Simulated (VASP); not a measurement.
A run of VASP 6.6.1:

INCAR

```
PREC = Accurate
ENCUT = 600
EDIFF = 1E-7
ISMEAR = 0
SIGMA = 0.15
LREAL = False
LASPH = True
NELM = 200
ALGO = Normal
ISIF = 3
LWAVE = False
LCHARG = False
GGA = CA
IBRION = 2
NSW = 50
EDIFFG = -0.01
GGA_COMPAT = False
NELMIN = 4
LMAXMIX = 6
```

File KPOINTS:

```
Automatic mesh
0
Gamma
  8 8 8
```

POSCAR

```
Yb
1.0
    0.0000000000      2.7431000000      2.7431000000
    2.7431000000      0.0000000000      2.7431000000
    2.7431000000      2.7431000000      0.0000000000
Yb
1
Direct
    0.0000000000      0.0000000000      0.0000000000
```

Potentials or basis: VASP PAW PBE potentials, release 64 (Yb).

The run is started by

```sh
$ cat potpaw_PBE.64/Yb/POTCAR > POTCAR
$ mpirun -np 1 vasp_std > vasp.out
```

Hardware: 1 thread of Intel(R) Xeon(R) Processor (Emerald Rapids) (shared host).

Estimate the wall time of this run.

It took 2.5 min on 1 thread of Intel(R) Xeon(R) Processor (Emerald Rapids), on a shared host, peak memory 0.19 GiB. Counts: scf iterations 134, k points 29, ion steps 4.
